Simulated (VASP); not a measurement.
# Ga2O3: single point with LDA

Crystal: Ga2O3.

```
Ga O
1.0
     6.06712   -1.50779    0.00591
     6.06712    1.50779    0.00591
    -1.37149    0.00000    5.58451
Ga O
4 6
Direct
  0.09068 0.09068 0.79505
  0.90932 0.90932 0.20495
  0.65888 0.65888 0.31428
  0.34112 0.34112 0.68572
  0.16567 0.16567 0.10929
  0.83433 0.83433 0.89071
  0.17308 0.17308 0.56221
  0.82692 0.82692 0.43779
  0.49641 0.49641 0.25580
  0.50359 0.50359 0.74420
```

```json
{
  "Program": "VASP 6.6.1",
  "Task": "single point",
  "Functional": "LDA",
  "Potentials or basis": "VASP PAW LDA potentials, release 64 (Ga_d, O)",
  "Cutoff": "520 eV",
  "k mesh": "8 × 8 × 4",
  "Occupations": "gaussian, width 0.02 eV",
  "Spin": "no spin polarisation"
}
```

```json
{
 "Pressure": "1.9 GPa",
 "Largest force": "0.075 eV/Å",
 "Band gap on the k mesh": "2.52 eV (least direct gap 2.53 eV)"
}
```

Forces in eV/Å, atoms in the order of the input:
```
Ga   0.030  0.000 -0.008
Ga  -0.030  0.000  0.008
Ga  -0.004  0.000  0.029
Ga   0.004  0.000 -0.029
O    0.060  0.000  0.031
O   -0.060  0.000 -0.031
O    0.018  0.000 -0.044
O   -0.018  0.000  0.044
O    0.070  0.000  0.027
O   -0.070  0.000 -0.027
```

Stress tensor (GPa, compression positive):
```
1.71 0.00 0.05
0.00 2.12 0.00
0.05 0.00 1.87
```

Levels at points of the mesh, in eV from the valence-band top:
| k point | band 42 | band 43 | band 44 | band 45 | band 46 | band 47 |
| --- | --- | --- | --- | --- | --- | --- |
| (0.00, 0.00, 0.00) | -0.51 | -0.29 | -0.02 | 2.52 | 5.69 | 6.64 |
| (0.50, 0.00, 0.00) | -0.75 | -0.48 | -0.12 | 5.59 | 6.56 | 7.29 |
| (0.50, 0.50, 0.00) | -0.68 | -0.42 | -0.16 | 4.64 | 4.92 | 5.69 |
| (0.00, 0.00, 0.50) | -0.66 | -0.49 | -0.31 | 4.88 | 4.96 | 6.81 |
| (0.50, 0.00, 0.50) | -1.12 | -0.77 | -0.69 | 6.93 | 6.96 | 7.84 |
| (0.50, 0.50, 0.50) | -0.61 | -0.61 | -0.01 | 5.29 | 5.35 | 6.33 |

It took 24 min on 1 thread of Intel(R) Xeon(R) Processor (Emerald Rapids) (shared host), peak memory 0.47 GiB.

A k mesh can miss the band edges. LDA gaps usually lie below the measured ones, often by a third to a half.
